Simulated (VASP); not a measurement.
Set up this calculation in VASP 6.6.1, as the native input.

* Task: relaxation of cell and atoms
* Functional: PBE
* Potentials or basis: VASP PAW PBE potentials, release 64 (Ca_sv, Zr_sv, N)
* Cutoff: 600 eV
* k mesh: 12 × 12 × 4
* Occupations: gaussian, width 0.1 eV
* Spin: no spin polarisation
* Dipole correction: no
* Further INCAR settings: ALGO = Normal; EDIFF = 1e-06; IBRION = 2; EDIFFG = -0.01; NSW = 100; ISIF = 3

The structure of Ca2Zr2N lies in POSCAR:

```
Ca2Zr2N
1.0
    4.4208760396      0.0000000000      0.0000000000
   -2.2104380198      3.8285909573      0.0000000000
    0.0000000000      0.0000000000      8.9020839540
Ca Zr N
2 2 1
Direct
    0.0000000000      0.0000000000      0.7654352576
    0.0000000000      0.0000000000      0.2345647424
    0.3333333333      0.6666666667      0.5000000000
    0.6666666667      0.3333333333      0.5000000000
    0.0000000000      0.0000000000      0.5000000000
```

The cell was generated, and may not be a known phase.

One way to write it, as run:

INCAR

```
SYSTEM = Ca2Zr2N
PREC     = Accurate       ! precision mode
ENCUT    = 600            ! plane-wave cutoff, eV
EDIFF    = 1E-6           ! SCF threshold, eV
ISMEAR   = 0              ! smearing method
SIGMA    = 0.1            ! smearing width, eV
LREAL    = .False.        ! projectors in reciprocal space
LASPH    = .True.         ! aspherical terms in the spheres
NELM     = 60             ! most SCF steps
ALGO     = Normal         ! electronic algorithm
ISIF     = 3              ! what is computed and relaxed
LWAVE    = .False.        ! write WAVECAR
LCHARG   = .False.        ! write CHGCAR
GGA      = PE             ! functional
IBRION   = 2              ! ionic algorithm
NSW      = 100            ! ionic steps
EDIFFG   = -0.01          ! ionic threshold
```

KPOINTS

```
regular mesh
0
Gamma
  12 12 4
  0 0 0
```

Potentials or basis: VASP PAW PBE potentials, release 64 (Ca_sv, Zr_sv, N).

The run is started by

```console
$ cat potpaw_PBE.64/Ca_sv/POTCAR potpaw_PBE.64/Zr_sv/POTCAR potpaw_PBE.64/N/POTCAR > POTCAR
$ mpirun -np 1 vasp_std > vasp.out
```

It gave:

- Energy gained by relaxing: 0.2 meV/atom
- Ionic steps: 6
- Pressure after relaxing: 0.0 GPa
- Largest force after relaxing: 0.003 eV/Å
- Band gap on the k mesh: zero (an odd number of electrons rules out a gap without spin polarisation)

Wall time 25 min on 1 thread of Oxide Virtual Turin-like Processor (shared host), peak memory 0.48 GiB.
